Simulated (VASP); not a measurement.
Write the native input for VASP 6.6.1 that does the following.

```
Task                   : single point
Functional             : PBE
Potentials or basis    : VASP PAW PBE potentials, release 64 (Au)
Cutoff                 : 500 eV
k mesh                 : 6 × 6 × 6
Occupations            : gaussian, width 0.1 eV
Spin                   : no spin polarisation
Dipole correction      : no
Further INCAR settings : ALGO = Normal; EDIFF = 1e-06; NBANDS = 12
```

The structure of Au lies in POSCAR:

```
Au
1.0
    0.0000000000      2.0350000000      2.0350000000
    2.0350000000      0.0000000000      2.0350000000
    2.0350000000      2.0350000000      0.0000000000
Au
1
Direct
    0.0000000000      0.0000000000      0.0000000000
```

These files were run (other wordings do the same):

INCAR

```
SYSTEM = Au
PREC = Accurate
ENCUT = 500
EDIFF = 1E-6
ISMEAR = 0
SIGMA = 0.1
LREAL = .FALSE.
LASPH = .TRUE.
NELM = 120
ALGO = Normal
ISIF = 2
LWAVE = .FALSE.
LCHARG = .FALSE.
GGA = PE
NBANDS = 12
GGA_COMPAT = .FALSE.
```

KPOINTS

```
Automatic mesh
0
G
  6 6 6
  0 0 0
```

Potentials or basis: VASP PAW PBE potentials, release 64 (Au).

Run with:

```bash
$ cat potpaw_PBE.64/Au/POTCAR > POTCAR
$ mpirun -np 1 vasp_std > vasp.out
```

It gave:

- Pressure: 11.9 GPa
- Band gap on the k mesh: zero (an odd number of electrons rules out a gap without spin polarisation)

Caveat: the k points lie up to 0.45 Å⁻¹ apart, too coarse for converged energies and pressures of a metal; spin-orbit coupling is left out, which moves the levels of the heavy elements.

Wall time 3.5 s on 1 thread of Intel Xeon 8481C (shared host), peak memory 0.14 GiB.
